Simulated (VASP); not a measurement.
The system is BaTiO3.

```xyz
5
Lattice="3.9998 0.0000 0.0000 0.0000 3.9998 0.0000 0.0000 0.0000 4.0180" Properties=species:S:1:pos:R:3 pbc="T T T"
Ba    0.0000    0.0000    0.0000
Ti    1.9999    1.9999    1.9688
O     1.9999    1.9999    0.0763
O     1.9999    0.0000    2.0773
O     0.0000    1.9999    2.0773
```

```yaml
Program: VASP 6.6.1
Task: relaxation of volume and atoms at fixed shape
Functional: PBE
Potentials_or_basis: VASP PAW PBE potentials, release 64 (Ba_sv, Ti_sv, O)
Cutoff: 600 eV
k_mesh: 4 × 4 × 4
Occupations: gaussian, width 0.01 eV
Spin: no spin polarisation
```

At the start: pressure 4.1 GPa; volume 12.86 Å³/atom.

Q: How do energy, volume and symmetry change on relaxing?

A: Over 11 steps the energy falls by 7.5 meV/atom and the volume is 13.29 Å³/atom (+3.4 %); space group P4mm (No. 99, to 0.1 Å) before and after.

Step by step:
```tsv
step	energy change (eV)	largest force (eV/Å)	pressure (GPa)	volume (Å³)
1	0.0000	0.3087	4.06	64.28
2	-0.0154	0.4586	-3.09	67.36
3	-0.0252	0.3923	-0.49	66.14
4	-0.0347	0.1854	-0.14	66.25
5	-0.0368	0.0586	0.19	66.33
6	-0.0368	0.0572	0.17	66.32
7	-0.0373	0.0511	-0.09	66.47
8	-0.0374	0.0476	-0.24	66.56
9	-0.0376	0.0506	0.11	66.44
10	-0.0376	0.0429	0.05	66.46
11	-0.0377	0.0089	-0.02	66.47
```

Final structure:
```
Ba Ti O
1.0
     4.04459    0.00000    0.00000
     0.00000    4.04459    0.00000
     0.00000    0.00000    4.06300
Ba Ti O
1 1 3
Direct
  0.00000 0.00000 0.99830
  0.50000 0.50000 0.48098
  0.50000 0.50000 0.02966
  0.50000 0.00000 0.51703
  0.00000 0.50000 0.51703
```

The PBE cell relaxation behind this (5 atoms in its input) took 3.5 min of wall time on one MPI rank of Intel Xeon 8481C. The command was `mpirun -np 1 vasp_std > vasp.out`. The host was shared, so the time is rough.
